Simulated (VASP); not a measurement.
Input of a VASP 6.6.1 run:

File INCAR:

```
SYSTEM = Dy
ALGO = Normal
EDIFF = 1E-6
ENCUT = 520
GGA = PE
ISIF = 2
ISMEAR = -1
ISPIN = 2
LASPH = .TRUE.
LCHARG = .FALSE.
LMAXMIX = 6
LORBIT = 11
LREAL = .FALSE.
LWAVE = .FALSE.
MAGMOM = 5 5
NBANDS = 31
NELM = 150
PREC = Accurate
SIGMA = 0.05
```

The input KPOINTS:

```
k-points
0
G
  9 9 9
  0 0 0
```

POSCAR

```
Dy
1.0
    0.0000000000      3.1649303175      3.1649303175
    3.1649303175      0.0000000000      3.1649303175
    3.1649303175      3.1649303175      0.0000000000
Dy
2
Direct
    0.0000000000      0.0000000000      0.0000000000
    0.2500000000      0.2500000000      0.2500000000
```

Potentials or basis: VASP PAW PBE potentials, release 64 (Dy).

Run with:

```sh
$ cat potpaw_PBE.64/Dy/POTCAR > POTCAR
$ mpirun -np 1 vasp_std > vasp.out
```

Question: Estimate the site moments.

Answer: Dy +4.33 μB.

Question: Predict the net moment.

Answer: 8.83 μB per cell.

Question: Estimate the pressure.

Answer: 0.2 GPa.

Caveat: the magnetic or orbital state may not be the lowest. The state reached can hang on the start; a lower one may exist.

The PBE single point behind this (2 atoms in its input) took 2.9 min on one MPI rank of Intel Xeon 6975P-C (Granite Rapids). The host was shared with other jobs.
